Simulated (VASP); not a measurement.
**Te2Mo: single point with PBE**

Te2Mo:

```
CELL_PARAMETERS angstrom
3.55678 0.00000 0.00000
-1.77839 3.08026 0.00000
0.00000 0.00000 15.34364
ATOMIC_POSITIONS crystal
Te 0.33333 0.66667 0.63216
Te 0.66667 0.33333 0.13216
Te 0.33333 0.66667 0.86784
Te 0.66667 0.33333 0.36784
Mo 0.33333 0.66667 0.25000
Mo 0.66667 0.33333 0.75000
```

```json
{
 "Program": "VASP 6.6.1",
 "Task": "single point",
 "Functional": "PBE",
 "Potentials or basis": "VASP PAW PBE potentials, release 64 (Te, Mo_sv)",
 "Cutoff": "500 eV",
 "k mesh": "12 × 12 × 2",
 "Occupations": "gaussian, width 0.01 eV",
 "Spin": "no spin polarisation"
}
```

The pressure is 0.0 GPa. The largest force is 0.012 eV/Å and the band gap on the k mesh is 1.02 eV (least direct gap 1.03 eV).

Forces in eV/Å, atoms in the order of the input:
```
Te   0.000  0.000 -0.012
Te   0.000  0.000 -0.012
Te   0.000  0.000  0.012
Te   0.000  0.000  0.012
Mo   0.000  0.000  0.000
Mo   0.000  0.000  0.000
```

Stress tensor (GPa, compression positive):
```
-0.02  0.00  0.00
 0.00 -0.02  0.00
 0.00  0.00  0.07
```

Levels at points of the mesh, in eV from the valence-band top:
| k point | band 23 | band 24 | band 25 | band 26 | band 27 | band 28 | band 29 | band 30 |
| --- | --- | --- | --- | --- | --- | --- | --- | --- |
| (0.00, 0.00, 0.00) | -0.91 | -0.91 | -0.76 | -0.13 | 2.98 | 2.98 | 3.02 | 3.02 |
| (0.50, 0.00, 0.00) | -0.78 | -0.78 | -0.40 | -0.32 | 1.34 | 1.36 | 1.60 | 1.76 |
| (0.00, 0.00, 0.50) | -0.92 | -0.92 | -0.28 | -0.28 | 2.99 | 2.99 | 2.99 | 2.99 |
| (0.50, 0.00, 0.50) | -0.78 | -0.78 | -0.36 | -0.36 | 1.35 | 1.35 | 1.68 | 1.68 |

Run time: 4.2 min on 1 thread of Oxide Virtual Turin-like Processor (shared host), peak memory 0.36 GiB.

Caveat: spin-orbit coupling is left out, which moves the levels of the heavy elements; this functional lacks dispersion, which binds layers or chains, so the pressure and a relaxed spacing across them are unreliable. A k mesh can miss the band edges.
